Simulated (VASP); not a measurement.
# GaSb: single point with PBE+D3(BJ)

The system is GaSb, a slab with vacuum.

```xyz
2
Lattice="4.3492 0.0000 0.0000 -2.1746 3.7665 0.0000 0.0000 0.0000 17.7051" Properties=species:S:1:pos:R:3 pbc="T T T"
Ga    0.0000    2.5110    4.7051
Sb    2.1746    1.2555    4.0000
```

```
Program                : VASP 6.6.1
Task                   : single point
Functional             : PBE
Dispersion             : D3(BJ)
Potentials or basis    : VASP PAW PBE potentials, release 64 (Ga_d, Sb)
Cutoff                 : 400 eV
k mesh                 : 6 × 6 × 1
Occupations            : gaussian, width 0.05 eV
Spin                   : no spin polarisation
Dipole correction      : yes
Further INCAR settings : ALGO = Normal; EDIFF = 1e-06; NBANDS = 16; NELMDL = -8
```

- Largest force: 0.020 eV/Å
- Band gap on the k mesh: 0.92 eV
- Dispersion energy per atom: -0.141 eV

Forces in eV/Å, atoms in the order of the input:
```
Ga   0.000  0.000  0.020
Sb   0.000  0.000 -0.020
```

Levels at points of the mesh, in eV from the valence-band top:
| k point | band 7 | band 8 | band 9 | band 10 | band 11 | band 12 |
| --- | --- | --- | --- | --- | --- | --- |
| (0.00, 0.00, 0.00) | -2.52 | 0.00 | 0.00 | 0.92 | 2.93 | 4.21 |
| (0.50, 0.00, 0.00) | -5.74 | -1.34 | -0.58 | 1.28 | 2.30 | 5.62 |

Run time: 38 s on 1 thread of Intel(R) Xeon(R) Platinum 8488C (Sapphire Rapids), on a shared host, peak memory 0.3 GiB.

Caveat: spin-orbit coupling is left out, which moves the levels of the heavy elements.
